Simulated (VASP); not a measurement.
# Fe2O3: single point with PBE

Crystal: Fe2O3.

```
Fe O
1.0
     4.55481    0.00000    0.00000
     0.00000    4.55481    0.00000
     0.00000    0.00000    4.55481
Fe O
4 6
Cartesian
  1.1387 1.1387 1.1387
  3.4161 3.4161 1.1387
  3.4161 1.1387 3.4161
  1.1387 3.4161 3.4161
  2.2774 0.0000 0.0000
  0.0000 2.2774 0.0000
  0.0000 0.0000 2.2774
  2.2774 2.2774 0.0000
  2.2774 0.0000 2.2774
  0.0000 2.2774 2.2774
```

- Program: VASP 6.6.1
- Task: single point
- Functional: PBE
- Potentials or basis: VASP PAW PBE potentials, release 64 (Fe, O)
- Cutoff: 520 eV
- k mesh: 12 × 12 × 12
- Occupations: fermi-dirac, width 0.0612256 eV
- Spin: no spin polarisation

- Pressure: -7.4 GPa
- Band gap on the k mesh: zero (bands 34 and 35 overlap by 0.32 eV)

Levels at points of the mesh, in eV from the Fermi level:
```csv
k point,band 32,band 33,band 34,band 35,band 36,band 37
"(0.00, 0.00, 0.00)",-0.42,-0.42,0.32,0.32,0.32,0.51
"(0.50, 0.00, 0.00)",-0.33,0.03,0.03,0.15,0.15,1.01
"(0.50, 0.50, 0.00)",-0.31,-0.03,-0.03,0.08,0.08,1.35
"(0.50, 0.50, 0.50)",-0.58,-0.58,0.05,0.05,0.05,0.71
```

Run time: 4.2 min on 1 thread of AMD EPYC 9R45 96-Core Processor (Zen 5), with other jobs on the host, peak memory 0.35 GiB.

Caveat: the cell stands under tension; the run has no spin polarisation; semilocal functionals often make such compounds metallic where correlation or magnetic order opens a gap, which also shifts bond lengths. With open d or f shells a metallic result of PBE can be an artefact of self-interaction; +U or a hybrid may open a gap.
